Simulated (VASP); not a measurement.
# P2C3 (R32) in VASP: relaxation of cell and atoms with PBE

Aim: the relaxation of cell and atoms of P2C3 with PBE.

Program: VASP 6.6.1. These are calculated values, not measurements. Logs are shortened: lines on timing, memory, paths and dates and some standing lists are left out, and cuts for length are marked.

### Step 1. The cell of the first run

The structure is trigonal, space group R32 (No. 155). Conventional cell: a = 5.835 Å, b = 5.835 Å, c = 7.025 Å, α = 90.00°, β = 90.00°, γ = 120.00°. Within 3.0 Å of P (site symmetry 3) lie 6 C at 2.28 to 2.30 Å. C (site symmetry 2) has 4 P at 2.28 to 2.30 Å and 4 C at 2.49 to 2.53 Å within 3.0 Å.

The cell was generated, and may not be a known phase.

### Step 2. Relaxation of cell and atoms, PBE

INCAR

```
SYSTEM = P2C3
ALGO = Normal
EDIFF = 1E-7
EDIFFG = -0.08
ENCUT = 600
GGA = PE
GGA_COMPAT = .False.
IBRION = 2
ISIF = 3
ISMEAR = 0
LASPH = .True.
LCHARG = .False.
LREAL = .False.
LWAVE = .False.
NELM = 120
NELMIN = 4
NSW = 36
PREC = Accurate
SIGMA = 0.2
```

KPOINTS

```
k-points
0
Gamma
  4 4 4
  0 0 0
```

POSCAR

```
P2C3
1.0
    2.9174517700      1.6843915700      2.3416661300
   -2.9174517700      1.6843915700      2.3416661300
    0.0000000000     -3.3687831300      2.3416661300
P C
2 3
Direct
    0.2500000000      0.2500000000      0.2500000000
    0.7500000000      0.7500000000      0.7500000000
    0.5000000000      0.2500000000      0.7500000000
    0.7500000000      0.5000000000      0.2500000000
    0.2500000000      0.7500000000      0.5000000000
```

Potentials or basis: VASP PAW PBE potentials, release 64 (P, C).

Launch:

```
$ cat potpaw_PBE.64/P/POTCAR potpaw_PBE.64/C/POTCAR > POTCAR
$ mpirun -np 1 vasp_std > vasp.out
```

OUTCAR:

```text
SYSTEM = P2C3
   EDIFF = 1E-7
   EDIFFG = -0.08
   ENCUT = 600
   GGA = PE
   IBRION = 2
   ISIF = 3
   ISMEAR = 0
   LASPH = .True.
   LREAL = .False.
   NELM = 120
   NELMIN = 4
   NSW = 36
   PREC = Accurate

 ion  position               nearest neighbor table
   1  0.250  0.250  0.250-   3 2.28   5 2.28   4 2.28   4 2.30   3 2.30   5 2.30
   2  0.750  0.750  0.750-   4 2.28   5 2.28   3 2.28   3 2.30   4 2.30   5 2.30
   3  0.500  0.250  0.750-   1 2.28   2 2.28   2 2.30   1 2.30
   4  0.750  0.500  0.250-   2 2.28   1 2.28   1 2.30   2 2.30
   5  0.250  0.750  0.500-   2 2.28   1 2.28   1 2.30   2 2.30

  LATTYP: Found a trigonal (rhomboedric) cell.
 ALAT       =     4.1026942435
 COS(alpha) =    -0.0113443720

  Lattice vectors:

 A1 = (   2.9174517700,   1.6843915700,   2.3416661300)
 A2 = (  -2.9174517700,   1.6843915700,   2.3416661300)
 A3 = (   0.0000000000,  -3.3687831300,   2.3416661300)

Analysis of symmetry for initial positions (statically):
=====================================================================
 Subroutine PRICEL returns:
 Original cell was already a primitive cell.

 Routine SETGRP: Setting up the symmetry group for a
 trigonal (rhombohedral) supercell.

 Subroutine GETGRP returns: Found  6 space group operations
 (whereof  6 operations were pure point group operations)
 out of a pool of 12 trial point group operations.

The static configuration has the point symmetry D_3 .

Analysis of symmetry for dynamics (positions and initial velocities):
=====================================================================
 Subroutine PRICEL returns:
 Original cell was already a primitive cell.

 Routine SETGRP: Setting up the symmetry group for a
 trigonal (rhombohedral) supercell.

 Subroutine GETGRP returns: Found  6 space group operations
 (whereof  6 operations were pure point group operations)
 out of a pool of 12 trial point group operations.

The dynamic configuration has the point symmetry D_3 .

 Subroutine INISYM returns: Found  6 space group operations
 (whereof  6 operations are pure point group operations),
 and found     1 'primitive' translations

----------------------------------------------------------------------------------------

                                     Primitive cell

  volume of cell :      69.0435

  direct lattice vectors                    reciprocal lattice vectors
     2.917451770  1.684391570  2.341666130     0.171382439  0.098947697  0.142348787
    -2.917451770  1.684391570  2.341666130    -0.171382439  0.098947697  0.142348787
     0.000000000 -3.368783130  2.341666130     0.000000000 -0.197895394  0.142348787

  length of vectors
     4.102694244  4.102694244  4.102694242     0.243774003  0.243774003  0.243774003

  position of ions in fractional coordinates (direct lattice)
     0.250000000  0.250000000  0.250000000
     0.750000000  0.750000000  0.750000000
     0.500000000  0.250000000  0.750000000
     0.750000000  0.500000000  0.250000000
     0.250000000  0.750000000  0.500000000

  ion indices of the primitive-cell ions
   primitive index   ion index
                 1           1
                 2           2
                 3           3
                 4           4
                 5           5

----------------------------------------------------------------------------------------

 KPOINTS: k-points

Automatic generation of k-mesh.
 Grid dimensions read from file:
 generate k-points for:    4    4    4

 Generating k-lattice:

  Cartesian coordinates                     Fractional coordinates (reciprocal lattice)
     0.042845610  0.024736924  0.035587197     0.250000000  0.000000000  0.000000000
    -0.042845610  0.024736924  0.035587197     0.000000000  0.250000000  0.000000000
     0.000000000 -0.049473849  0.035587197     0.000000000  0.000000000  0.250000000

  Length of vectors
     0.060943501  0.060943501  0.060943501

  Shift w.r.t. Gamma in fractional coordinates (k-lattice)
     0.000000000  0.000000000  0.000000000

 Subroutine IBZKPT returns following result:
 ===========================================

 Found     13 irreducible k-points:

 Following reciprocal coordinates:
            Coordinates               Weight
  0.000000  0.000000  0.000000      1.000000
  0.250000 -0.000000  0.000000      6.000000
  0.500000 -0.000000  0.000000      3.000000
  0.250000  0.250000  0.000000      6.000000
  0.500000  0.250000  0.000000     12.000000
 -0.250000  0.250000  0.000000      6.000000
  0.500000  0.500000  0.000000      3.000000
  0.250000  0.250000  0.250000      2.000000
  0.500000  0.250000  0.250000      6.000000
 -0.250000  0.250000  0.250000      6.000000
  0.500000  0.500000  0.250000      6.000000
 -0.250000  0.500000  0.250000      6.000000
  0.500000  0.500000  0.500000      1.000000
   k-points           NKPTS =     13   k-points in BZ     NKDIM =     13   number of bands    NBANDS=     15
   number of dos      NEDOS =    301   number of ions     NIONS =      5
   total plane-waves  NPLWV =  46656
   dimension x,y,z NGX =    36 NGY =   36 NGZ =   36
   dimension x,y,z NGXF=    72 NGYF=   72 NGZF=   72
   ions per type =               2   3
   NGX,Y,Z   is equivalent  to a cutoff of  14.59, 14.59, 14.59 a.u.
   NGXF,Y,Z  is equivalent  to a cutoff of  29.18, 29.18, 29.18 a.u.
 SYSTEM =  P2C3
   PREC   = accura    normal or accurate (medium, high low for compatibility)
   ISTART =      0    job   : 0-new  1-cont  2-samecut
   ICHARG =      2    charge: 1-file 2-atom 10-const
   ISPIN  =      1    spin polarized calculation?
   LNONCOLLINEAR =      F non collinear calculations
   LSORBIT =      F    spin-orbit coupling
   LASPH  =      T    aspherical Exc in radial PAW
   ENCUT  =  600.0 eV  44.10 Ry    6.64 a.u.   8.19  8.19  8.19*2*pi/ulx,y,z
   NELM   =    120;   NELMIN=  4; NELMDL= -5     # of ELM steps
   EDIFF  = 0.1E-06   stopping-criterion for ELM
   LREAL  =      F    real-space projection
   EDIFFG = -.8E-01   stopping-criterion for IOM
   NSW    =     36    number of steps for IOM
   IBRION =      2    ionic relax: 0-MD 1-quasi-New 2-CG
   NFREE  =      1    steps in history (QN), initial steepest desc. (CG)
   ISIF   =      3    stress and relaxation
   ISYM   =      2    0-nonsym 1-usesym 2-fastsym
   POTIM  = 0.5000    time-step for ionic-motion
   TEBEG  =    0.0;   TEEND  =   0.0 temperature during run
   PSTRESS=    0.0 pullay stress
   NELECT =      22.0000    total number of electrons
   NUPDOWN=      -1.0000    fix difference up-down
   EMIN   =  10.00;   EMAX   =-10.00  energy-range for DOS
   EFERMI =   0.00;   METHOD = LEGACY
   ISMEAR =     0;   SIGMA  =   0.20  broadening in eV -4-tet -1-fermi 0-gaus
   EFERMI_NEDOS =   21; number of points for ismear=-14 and -15
   IALGO  =     38    algorithm
   IMIX   =      4    mixing-type and parameters
     AMIX     =   0.40;   BMIX     =  1.00
     AMIX_MAG =   1.60;   BMIX_MAG =  1.00
  volume/ion in A,a.u.               =      13.81        93.19
  Fermi-wavevector in a.u.,A,eV,Ry     =   1.118171  2.113036 17.011439  1.250305
  Thomas-Fermi vector in A             =   2.254799
   LORBIT       =      0    0 simple, 1 ext, 2 COOP (PROOUT), +10 PAW based schemes
   GGA     = PE    functional components
   LHFCALC =     F    Hartree Fock is set to
   AEXX    =    0.0000 exact exchange contribution
   IVDW    =     0    specifies the selected vdW correction
   LEPSILON=     F    determine dielectric tensor
   LRPA    =     F    only Hartree local field effects (RPA)
 conjugate gradient relaxation of ions
 non-spin polarized calculation
 Gauss-broadening in eV      SIGMA  =   0.20
  energy-cutoff  :      600.00
  volume of cell :       69.04
 maximum number of plane-waves:      2320
 NGX is ok and might be reduce to    36

--------------------------------------- Ionic step        1  -------------------------------------------

 number of electron      22.0000002 magnetization

 Free energy of the ion-electron system (eV)
  ---------------------------------------------------
  ext. energy  EPLUGINS =         0.00000000
  ---------------------------------------------------
  free energy    TOTEN  =       -26.19744158 eV

  energy without entropy =      -26.16475321  energy(sigma->0) =      -26.18109739

------------------------ aborting loop because EDIFF is reached ----------------------------------------

  FORCE on cell =-STRESS in cart. coord.  units (eV):
  Direction    XX          YY          ZZ          XY          YZ          ZX
  --------------------------------------------------------------------------------------
  -------------------------------------------------------------------------------------
  Total      -11.1047126    -11.1047126     -9.5493476      0.0000000     -0.0000000      0.0000000
  in kB     -257.6884400   -257.6884406   -221.5956947      0.0000000     -0.0000003      0.0000000
  external PRESSURE =    -245.6575251 kB  Pullay stress =       0.0000000 kB
[... 98 lines left out ...]
  FREE ENERGIE OF THE ION-ELECTRON SYSTEM (eV)
  ---------------------------------------------------
  free  energy   TOTEN  =       -28.8289772953 eV

  energy  without entropy=      -28.7977464403  energy(sigma->0) =      -28.81336187

 E-fermi :  10.0607     XC(G=0): -11.9879

 val. band max:       10.0281635136   @ k =   0.2500  -0.0000   0.0000
 cond. band min:      10.0852091418   @ k =  -0.2500   0.5000   0.2500
 fundamental gap:      0.0570456282
 Fermi energy:        10.0606599953

 k-point     1 :       0.0000    0.0000    0.0000
  band No.  band energies     occupation
      1      -9.2840      2.00000
      2      -1.7310      2.00000
      3      -1.7310      2.00000
      4      -1.2448      2.00000
      5       2.6827      2.00000
      6       3.8715      2.00000
      7       3.8715      2.00000
      8       5.4050      2.00000
      9       5.4050      2.00000
     10       8.7454      2.00000
     11       8.7981      2.00000
     12       8.7981      2.00000
     13      11.9937      0.00000
     14      12.4784      0.00000
[... 203 lines left out ...]
      2      -3.8951      2.00000
      3      -3.4587      2.00000
      4      -3.4587      2.00000
      5      -0.8733      2.00000
      6       1.2977      2.00000
      7       1.2977      2.00000
      8       1.9766      2.00000
      9      10.4666      0.00410
     10      10.4666      0.00410
     11      12.0367      0.00000
     12      12.0367      0.00000
     13      14.5139      0.00000
     14      15.8567      0.00000
     15      17.2769      0.00000

[... ionic steps 4 to 14 ...]

--------------------------------------- Ionic step       15  -------------------------------------------

 number of electron      22.0000000 magnetization

------------------------ aborting loop because EDIFF is reached ----------------------------------------
[... 73 lines left out ...]
--------------------------------------- Ionic step       17  -------------------------------------------

 number of electron      21.9999999 magnetization

 Free energy of the ion-electron system (eV)
  ---------------------------------------------------
  ext. energy  EPLUGINS =         0.00000000
  ---------------------------------------------------
  free energy    TOTEN  =       -30.58952777 eV

  energy without entropy =      -30.55952321  energy(sigma->0) =      -30.57452549

 E-fermi :   9.3508     XC(G=0): -11.7642

 val. band max:        8.8813060346   @ k =   0.2500   0.2500   0.2500
 cond. band min:       9.3768905964   @ k =   0.5000   0.5000   0.5000
 fundamental gap:      0.4955845619
 Fermi energy:         9.3507541248

 k-point     1 :       0.0000    0.0000    0.0000
  band No.  band energies     occupation
      1      -9.5214      2.00000
      2      -2.3870      2.00000
      3      -2.3870      2.00000
      4      -2.2683      2.00000
      5       2.8091      2.00000
      6       3.2321      2.00000
      7       3.2321      2.00000
      8       4.7557      2.00000
      9       4.7557      2.00000
     10       8.2446      2.00000
     11       8.3205      2.00000
     12       8.3205      2.00000
     13      10.5848      0.00000
     14      11.7361      0.00000
[... 247 lines left out ...]
  FREE ENERGIE OF THE ION-ELECTRON SYSTEM (eV)
  ---------------------------------------------------
  free  energy   TOTEN  =       -30.5895277733 eV

  energy  without entropy=      -30.5595232144  energy(sigma->0) =      -30.57452549

 reached required accuracy - stopping structural energy minimisation
```

Run time: 4.1 min. Hardware: 1 thread of Intel Xeon (Emerald Rapids), shared host; peak memory 0.21 GiB.

Results:

| Property | Result |
| --- | --- |
| Free energy | -30.5895 eV |
| Relaxed volume | 9.70 Å³/atom |
| Relaxed cell | a = 3.653 Å, b = 3.653 Å, c = 3.653 Å, α = 86.61°, β = 86.61°, γ = 86.61° |
| Space group after relaxing (to 0.1 Å) | R32 (No. 155) |
| Energy gained by relaxing | 878.4 meV/atom |
| Ionic steps | 17 |
| Pressure after relaxing | 0.5 GPa |
| Largest force after relaxing | 0.054 eV/Å |
| Band gap on the k mesh | zero (bands 11 and 12 overlap by 2.97 eV) |

Forces in eV/Å, atoms in the order of the input:
```
P    0.000  0.000  0.051
P    0.000  0.000 -0.051
C    0.027 -0.047  0.000
C    0.027  0.047  0.000
C   -0.054  0.000  0.000
```

Step by step:
```tsv
step	energy change (eV)	largest force (eV/Å)	pressure (GPa)	volume (Å³)
1	0.0000	1.9433	-24.57	69.04
2	-2.5721	1.7587	-5.09	49.97
3	-2.6315	2.2053	2.39	47.61
4	-3.6320	2.2608	12.52	43.98
5	-3.7627	1.7370	22.60	42.29
6	-4.2384	0.1625	4.46	45.35
7	-4.2388	0.1781	4.06	45.44
8	-4.3070	0.2616	-0.28	46.18
9	-4.3088	0.2798	-0.96	46.31
10	-4.3177	0.2326	0.11	46.11
11	-4.3267	0.1343	3.78	45.52
12	-4.3307	0.1221	3.60	45.60
13	-4.3408	0.0854	3.10	45.85
14	-4.3547	0.1078	2.31	46.35
15	-4.3702	0.1190	2.02	47.35
16	-4.3899	0.0765	0.90	48.13
17	-4.3921	0.0543	0.46	48.51
```

Final structure:
```cif
data_structure
_symmetry_space_group_name_H-M 'P 1'
_symmetry_Int_Tables_number 1
_cell_length_a 3.6532
_cell_length_b 3.6532
_cell_length_c 3.6532
_cell_angle_alpha 86.615
_cell_angle_beta 86.615
_cell_angle_gamma 86.615
_cell_volume 48.51
loop_
_atom_site_label
_atom_site_type_symbol
_atom_site_fract_x
_atom_site_fract_y
_atom_site_fract_z
_atom_site_occupancy
P1 P 0.25607 0.25607 0.25607 1
P2 P 0.74393 0.74393 0.74393 1
C1 C 0.50000 0.16909 0.83091 1
C2 C 0.83091 0.50000 0.16909 1
C3 C 0.16909 0.83091 0.50000 1
```

Levels at points of the mesh, in eV from the Fermi level:
```tsv
k point	band 7	band 8	band 9	band 10	band 11	band 12	band 13	band 14	band 15
(0.00, 0.00, 0.00)	-6.12	-4.60	-4.60	-1.11	-1.03	-1.03	1.23	2.39	2.39
(0.50, 0.00, 0.00)	-6.62	-4.83	-3.89	-2.75	-0.93	0.70	1.20	3.61	4.55
(0.50, 0.50, 0.00)	-5.54	-4.20	-3.99	-2.93	-2.45	0.43	2.23	4.53	4.93
(0.50, 0.50, 0.50)	-8.62	-8.38	0.03	0.03	1.94	1.94	4.09	4.48	6.98
```

Caveat: the k points lie up to 0.43 Å⁻¹ apart in the final cell, too coarse for converged energies and pressures of a metal; the volume moved by over 15 % at a fixed basis, so the end points are rough; this functional lacks dispersion, which holds the molecules together, so the pressure and a relaxed volume are unreliable; the relaxation stopped at a loose force limit of 0.08 eV/Å, so its end isn't a converged minimum.

The gap in the log of VASP goes by the Fermi energy; the results here count the filled bands.